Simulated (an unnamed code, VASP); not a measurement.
One calculation of GaP, two programs

```xyz
2
Lattice="3.9009 0.0000 0.0000 -1.9505 3.3783 0.0000 0.0000 0.0000 18.4848" Properties=species:S:1:pos:R:3 pbc="T T T"
Ga    0.0000    2.2522    4.8968
P     1.9505    1.1261    4.5000
```

Alike in both runs: task single point; functional PBE; dispersion D3(BJ); k mesh 9 × 9 × 1; occupations gaussian, width 0.1 eV; no spin polarisation.

|  | VASP | unnamed code |
| --- | --- | --- |
| version | VASP 6.6.1 | unnamed code |
| potentials or method | VASP PAW PBE potentials, release 64 (Ga_d, P) | scalar-relativistic, plane waves, PAW |
| plane-wave cutoff (eV) | 400 | 420 |
| valence electrons in the cell | 18 | 18 |

The unnamed code gave:

```
gap on the k mesh at the Fermi level (eV) : 1.64
rms of the force components (eV/Å)        : 0.015
```

Task: What did VASP give for the same quantities?

Result: gap on the k mesh at the Fermi level (eV): 1.65; rms of the force components (eV/Å): 0.013.

Atom by atom the forces differ by 0.002 eV/Å (rms over components).

Run times:

- unnamed code: 5.5 s of wall time on 1 thread of an Arm Neoverse V2, started by `dft run input.yaml --threads 1 --pin off --max-ram 3072MiB --backend cpu --events-out ev --progress --plain --runs-dir out`.

Each time is that of a single run on a shared host, so it is rough. A time includes anything else that the run computed. The unnamed code was a development build. These times show the scale of the cost.
